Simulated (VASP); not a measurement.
# TePb in VASP: single point with PBE

Aim: the single point of TePb with PBE.

Everything below comes from runs of VASP 6.6.1. Logs are shortened: lines on timing, memory, paths and dates and some standing lists are left out, and cuts for length are marked.

**1. The cell of the first run**

The cell holds a slab with vacuum, 4 atoms: a = 4.644 Å, b = 4.644 Å, c = 19.284 Å, α = 90.00°, β = 90.00°, γ = 90.00°.

**2. Single point, PBE**

File INCAR:

```
ALGO = Normal
DIPOL = 0.5 0.5 0.500
EDIFF = 1E-6
ENCUT = 400
GGA = PE
GGA_COMPAT = F
IDIPOL = 3
ISIF = 2
ISMEAR = -1
LASPH = T
LCHARG = F
LDIPOL = T
LREAL = F
LWAVE = F
NBANDS = 28
NELM = 120
NELMDL = -8
PREC = Accurate
SIGMA = 0.02
```

File KPOINTS:

```
k-points
0
Gamma
  6 6 1
```

File POSCAR:

```
TePb
1.0
    4.6436706515      0.0000000000      0.0000000000
    0.0000000000      4.6436706515      0.0000000000
    0.0000000000      0.0000000000     19.2836000000
Pb Te
2 2
Direct
    0.0000000000      0.0000000000      0.4299954264
    0.5000000000      0.5000000000      0.5699949060
    0.5000000000      0.5000000000      0.4126686196
    0.0000000000      0.0000000000      0.5873410481
```

Potentials or basis: VASP PAW PBE potentials, release 64 (Pb_d, Te).

Run with:

```
$ cat potpaw_PBE.64/Pb_d/POTCAR potpaw_PBE.64/Te/POTCAR > POTCAR
$ mpirun -np 1 vasp_std > vasp.out
```

OUTCAR:

```text
EDIFF = 1E-6
   ENCUT = 400
   GGA = PE
   ISIF = 2
   ISMEAR = -1
   LASPH = T
   LREAL = F
   NELM = 120
   NELMDL = -8
   PREC = Accurate

 ion  position               nearest neighbor table
   1  0.000  0.000  0.430-   4 3.03   3 3.30   3 3.30   3 3.30   3 3.30
   2  0.500  0.500  0.570-   3 3.03   4 3.30   4 3.30   4 3.30   4 3.30
   3  0.500  0.500  0.413-   2 3.03   1 3.30   1 3.30   1 3.30   1 3.30
   4  0.000  0.000  0.587-   1 3.03   2 3.30   2 3.30   2 3.30   2 3.30

  LATTYP: Found a simple tetragonal cell.
 ALAT       =     4.6436706515
 C/A-ratio  =     4.1526631510

  Lattice vectors:

 A1 = (   4.6436706515,   0.0000000000,   0.0000000000)
 A2 = (   0.0000000000,   4.6436706515,   0.0000000000)
 A3 = (   0.0000000000,   0.0000000000,  19.2836000000)

Analysis of symmetry for initial positions (statically):
=====================================================================
 Subroutine PRICEL returns:
 Original cell was already a primitive cell.

 Routine SETGRP: Setting up the symmetry group for a
 simple tetragonal supercell.

 Subroutine GETGRP returns: Found  8 space group operations
 (whereof  8 operations were pure point group operations)
 out of a pool of 16 trial point group operations.

The static configuration has the point symmetry C_4v.

Analysis of symmetry for dynamics (positions and initial velocities):
=====================================================================
 Subroutine PRICEL returns:
 Original cell was already a primitive cell.

 Routine SETGRP: Setting up the symmetry group for a
 simple tetragonal supercell.

 Subroutine GETGRP returns: Found  8 space group operations
 (whereof  8 operations were pure point group operations)
 out of a pool of 16 trial point group operations.

The dynamic configuration has the point symmetry C_4v.

 Subroutine INISYM returns: Found  8 space group operations
 (whereof  8 operations are pure point group operations),
 and found     1 'primitive' translations

----------------------------------------------------------------------------------------

                                     Primitive cell

  volume of cell :     415.8253

  direct lattice vectors                    reciprocal lattice vectors
     4.643670651  0.000000000  0.000000000     0.215346883  0.000000000  0.000000000
     0.000000000  4.643670651  0.000000000     0.000000000  0.215346883  0.000000000
     0.000000000  0.000000000 19.283600000     0.000000000  0.000000000  0.051857537

  length of vectors
     4.643670651  4.643670651 19.283600000     0.215346883  0.215346883  0.051857537

  position of ions in fractional coordinates (direct lattice)
     0.000000000  0.000000000  0.429995426
     0.500000000  0.500000000  0.569994906
     0.500000000  0.500000000  0.412668620
     0.000000000  0.000000000  0.587341048

  ion indices of the primitive-cell ions
   primitive index   ion index
                 1           1
                 2           2
                 3           3
                 4           4

----------------------------------------------------------------------------------------

 KPOINTS: k-points

Automatic generation of k-mesh.
 Grid dimensions read from file:
 generate k-points for:    6    6    1

 Generating k-lattice:

  Cartesian coordinates                     Fractional coordinates (reciprocal lattice)
     0.035891147  0.000000000  0.000000000     0.166666667  0.000000000  0.000000000
     0.000000000  0.035891147  0.000000000     0.000000000  0.166666667  0.000000000
     0.000000000  0.000000000  0.051857537     0.000000000  0.000000000  1.000000000

  Length of vectors
     0.035891147  0.035891147  0.051857537

  Shift w.r.t. Gamma in fractional coordinates (k-lattice)
     0.000000000  0.000000000  0.000000000

 Subroutine IBZKPT returns following result:
 ===========================================

 Found     10 irreducible k-points:

 Following reciprocal coordinates:
            Coordinates               Weight
  0.000000  0.000000  0.000000      1.000000
  0.166667  0.000000  0.000000      4.000000
  0.333333  0.000000  0.000000      4.000000
  0.500000  0.000000  0.000000      2.000000
  0.166667  0.166667  0.000000      4.000000
  0.333333  0.166667  0.000000      8.000000
  0.500000  0.166667  0.000000      4.000000
  0.333333  0.333333  0.000000      4.000000
  0.500000  0.333333  0.000000      4.000000
  0.500000  0.500000  0.000000      1.000000
   k-points           NKPTS =     10   k-points in BZ     NKDIM =     10   number of bands    NBANDS=     28
   number of dos      NEDOS =    301   number of ions     NIONS =      4
   total plane-waves  NPLWV = 113400
   dimension x,y,z NGX =    30 NGY =   30 NGZ =  126
   dimension x,y,z NGXF=    60 NGYF=   60 NGZF=  252
   ions per type =               2   2
   NGX,Y,Z   is equivalent  to a cutoff of  10.74, 10.74, 10.86 a.u.
   NGXF,Y,Z  is equivalent  to a cutoff of  21.48, 21.48, 21.73 a.u.
 SYSTEM =  unknown system
   PREC   = accura    normal or accurate (medium, high low for compatibility)
   ISTART =      0    job   : 0-new  1-cont  2-samecut
   ICHARG =      2    charge: 1-file 2-atom 10-const
   ISPIN  =      1    spin polarized calculation?
   LNONCOLLINEAR =      F non collinear calculations
   LSORBIT =      F    spin-orbit coupling
   LASPH  =      T    aspherical Exc in radial PAW
   ENCUT  =  400.0 eV  29.40 Ry    5.42 a.u.   7.57  7.57 31.45*2*pi/ulx,y,z
   NELM   =    120;   NELMIN=  2; NELMDL= -8     # of ELM steps
   EDIFF  = 0.1E-05   stopping-criterion for ELM
   LREAL  =      F    real-space projection
   EDIFFG = 0.1E-04   stopping-criterion for IOM
   NSW    =      0    number of steps for IOM
   IBRION =     -1    ionic relax: 0-MD 1-quasi-New 2-CG
   NFREE  =      0    steps in history (QN), initial steepest desc. (CG)
   ISIF   =      2    stress and relaxation
   ISYM   =      2    0-nonsym 1-usesym 2-fastsym
   POTIM  = 0.5000    time-step for ionic-motion
   TEBEG  =    0.0;   TEEND  =   0.0 temperature during run
   PSTRESS=    0.0 pullay stress
   NELECT =      40.0000    total number of electrons
   NUPDOWN=      -1.0000    fix difference up-down
   EMIN   =  10.00;   EMAX   =-10.00  energy-range for DOS
   EFERMI =   0.00;   METHOD = LEGACY
   ISMEAR =    -1;   SIGMA  =   0.02  broadening in eV -4-tet -1-fermi 0-gaus
   EFERMI_NEDOS =   21; number of points for ismear=-14 and -15
   IALGO  =     38    algorithm
   IMIX   =      4    mixing-type and parameters
     AMIX     =   0.40;   BMIX     =  1.00
     AMIX_MAG =   1.60;   BMIX_MAG =  1.00
  volume/ion in A,a.u.               =     103.96       701.53
  Fermi-wavevector in a.u.,A,eV,Ry     =   0.750109  1.417501  7.655507  0.562664
  Thomas-Fermi vector in A             =   1.846784
   LORBIT       =      0    0 simple, 1 ext, 2 COOP (PROOUT), +10 PAW based schemes
   GGA     = PE    functional components
   LHFCALC =     F    Hartree Fock is set to
   AEXX    =    0.0000 exact exchange contribution
   IVDW    =     0    specifies the selected vdW correction
   LEPSILON=     F    determine dielectric tensor
   LRPA    =     F    only Hartree local field effects (RPA)
 non-spin polarized calculation
  energy-cutoff  :      400.00
  volume of cell :      415.83
 maximum number of plane-waves:      7583
   NGX = 15   NGY = 15   NGZ = 63

 number of electron      39.9999983 magnetization

 dipolmoment           0.000000      0.000000      0.000071 electrons x Angstroem

 Free energy of the ion-electron system (eV)
  ---------------------------------------------------
  ext. energy  EPLUGINS =         0.00000000
  ---------------------------------------------------
  free energy    TOTEN  =       -14.74326056 eV

  energy without entropy =      -14.74326056  energy(sigma->0) =      -14.74326056

 E-fermi :  -1.0012     XC(G=0):  -3.6444

 val. band max:       -1.4810019277   @ k =   0.3333   0.0000   0.0000
 cond. band min:       0.0832759374   @ k =   0.5000   0.0000   0.0000
 fundamental gap:      1.5642778651
 Fermi energy:        -1.0011938149

 k-point     1 :       0.0000    0.0000    0.0000
  band No.  band energies     occupation
      1     -18.0051      2.00000
      2     -17.9510      2.00000
      3     -17.9495      2.00000
      4     -17.9475      2.00000
      5     -17.9437      2.00000
      6     -17.9437      2.00000
[... 20 lines left out ...]
     27       3.2691      0.00000
     28       3.2691      0.00000

 k-point     2 :       0.1667    0.0000    0.0000
  band No.  band energies     occupation
      1     -17.9989      2.00000
      2     -17.9522      2.00000
      3     -17.9513      2.00000
      4     -17.9471      2.00000
      5     -17.9462      2.00000
      6     -17.9417      2.00000
[... 20 lines left out ...]
     27       2.9578      0.00000
     28       3.4162      0.00000

 k-point     3 :       0.3333    0.0000    0.0000
  band No.  band energies     occupation
      1     -17.9845      2.00000
      2     -17.9579      2.00000
      3     -17.9575      2.00000
      4     -17.9532      2.00000
      5     -17.9438      2.00000
      6     -17.9340      2.00000
[... 20 lines left out ...]
     27       3.4500      0.00000
     28       4.0848      0.00000

 k-point     4 :       0.5000    0.0000    0.0000
  band No.  band energies     occupation
      1     -17.9694      2.00000
      2     -17.9690      2.00000
      3     -17.9588      2.00000
      4     -17.9585      2.00000
      5     -17.9390      2.00000
      6     -17.9388      2.00000
[... 144 lines left out ...]
     27       4.0049      0.00000
     28       4.7767      0.00000

 k-point     9 :       0.5000    0.3333    0.0000
  band No.  band energies     occupation
      1     -17.9877      2.00000
      2     -17.9876      2.00000
      3     -17.9512      2.00000
      4     -17.9511      2.00000
      5     -17.9423      2.00000
      6     -17.9423      2.00000
[... 20 lines left out ...]
     27       4.6161      0.00000
     28       4.6161      0.00000

 k-point    10 :       0.5000    0.5000    0.0000
  band No.  band energies     occupation
      1     -17.9932      2.00000
      2     -17.9931      2.00000
      3     -17.9520      2.00000
      4     -17.9520      2.00000
      5     -17.9419      2.00000
      6     -17.9418      2.00000
[... 20 lines left out ...]
     27       5.0232      0.00000
     28       5.0232      0.00000

------------------------ aborting loop because EDIFF is reached ----------------------------------------

 vacuum level on the upper side and lower side of the slab       (xc-potential included)        -0.081        -0.081

  FORCE on cell =-STRESS in cart. coord.  units (eV):
  Direction    XX          YY          ZZ          XY          YZ          ZX
  --------------------------------------------------------------------------------------
  -------------------------------------------------------------------------------------
  Total       -0.0359044     -0.0359044     -0.0099189      0.0000000      0.0000000      0.0000000
  in kB       -0.1383398     -0.1383398     -0.0382178      0.0000000      0.0000000      0.0000000
  external PRESSURE =      -0.1049658 kB  Pullay stress =       0.0000000 kB

 VOLUME and BASIS-vectors are now :
 -----------------------------------------------------------------------------
  energy-cutoff  :      400.00
  volume of cell :      415.83
      direct lattice vectors                 reciprocal lattice vectors
     4.643670651  0.000000000  0.000000000     0.215346883  0.000000000  0.000000000
     0.000000000  4.643670651  0.000000000     0.000000000  0.215346883  0.000000000
     0.000000000  0.000000000 19.283600000     0.000000000  0.000000000  0.051857537

 POSITION                                       TOTAL-FORCE (eV/Angst)
 -----------------------------------------------------------------------------------
      0.00000      0.00000      8.29186        -0.000000     -0.000000     -0.005075
      2.32184      2.32184     10.99155        -0.000000      0.000000      0.006836
      2.32184      2.32184      7.95774        -0.000000     -0.000000     -0.006324
      0.00000      0.00000     11.32605         0.000000     -0.000000      0.004564
 -----------------------------------------------------------------------------------
    total drift:                                0.000000     -0.000000     -0.000027

  FREE ENERGIE OF THE ION-ELECTRON SYSTEM (eV)
  ---------------------------------------------------
  free  energy   TOTEN  =       -14.7432605607 eV

  energy  without entropy=      -14.7432605607  energy(sigma->0) =      -14.74326056

 vacuum level on the upper side and lower side of the slab         3.206         3.205
```

Run time: 2.4 min. Hardware: 1 thread of Intel Xeon (Emerald Rapids), shared host; peak memory 0.35 GiB.

Results:

* Free energy: -14.7433 eV
* Largest force: 0.007 eV/Å
* Band gap on the k mesh: 1.56 eV (least direct gap 1.67 eV)

Forces on the atoms (eV/Å):
```
Pb   0.000  0.000 -0.005
Pb   0.000  0.000  0.007
Te   0.000  0.000 -0.006
Te   0.000  0.000  0.005
```

Levels at points of the mesh, in eV from the valence-band top:
```tsv
k point	band 17	band 18	band 19	band 20	band 21	band 22	band 23	band 24
(0.00, 0.00, 0.00)	-2.11	-1.13	-1.13	-0.56	2.16	3.98	4.07	4.39
(0.50, 0.00, 0.00)	-0.59	-0.59	-0.11	-0.11	1.56	1.56	1.85	1.85
(0.50, 0.50, 0.00)	-2.56	-2.56	-1.24	-1.24	3.21	3.21	4.04	4.04
```

Caveat: spin-orbit coupling is left out, which moves the levels of the heavy elements.
